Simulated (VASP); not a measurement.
Set up this calculation in VASP 6.6.1, as the native input.

| Quantity | Value |
| --- | --- |
| Task | single point |
| Functional | PBE |
| Potentials or basis | VASP PAW PBE potentials, release 64 (Ga_d, P) |
| Cutoff | 500 eV |
| k mesh | 6 × 6 × 3 |
| Occupations | gaussian, width 0.2 eV |
| Spin | no spin polarisation |
| Dipole correction | no |
| Further INCAR settings | ALGO = Normal; EDIFF = 1e-06; NBANDS = 18 |

The structure of GaP2 lies in POSCAR:

```
GaP2
1.0
    2.5051925866      0.0000000000      0.0000000000
    0.0000000000      2.5051925866      0.0000000000
    0.0000000000      0.0000000000      8.0308262481
Ga P
1 2
Direct
    0.0000000000      0.0000000000      0.0000000000
    0.0000000000      0.0000000000      0.6561066669
    0.0000000000      0.0000000000      0.3438933331
```

The cell was generated, and may not be a known phase.

These files were run (other wordings do the same):

INCAR

```
PREC = Accurate ; ENCUT = 500
EDIFF = 1E-6 ; ISMEAR = 0
SIGMA = 0.2 ; LREAL = False
LASPH = True ; NELM = 120
ALGO = Normal ; ISIF = 2
LWAVE = False ; LCHARG = False
GGA = PE ; NBANDS = 18
GGA_COMPAT = False
```

KPOINTS

```
Automatic mesh
0
Gamma
  6 6 3
```

Potentials or basis: VASP PAW PBE potentials, release 64 (Ga_d, P).

The run is started by

```bash
$ cat potpaw_PBE.64/Ga_d/POTCAR potpaw_PBE.64/P/POTCAR > POTCAR
$ mpirun -np 1 vasp_std > vasp.out
```

Results of the run:

- Pressure: -0.1 GPa
- Largest force: 0.050 eV/Å
- Band gap on the k mesh: zero (an odd number of electrons rules out a gap without spin polarisation)

Caveat: the k points lie up to 0.42 Å⁻¹ apart, too coarse for converged energies and pressures of a metal; an odd number of electrons without spin polarisation forces a metal; a magnetic or distorted state may lie lower.

It took 15 s on 1 thread of Intel Xeon 8481C, with other jobs on the host, peak memory 0.15 GiB.
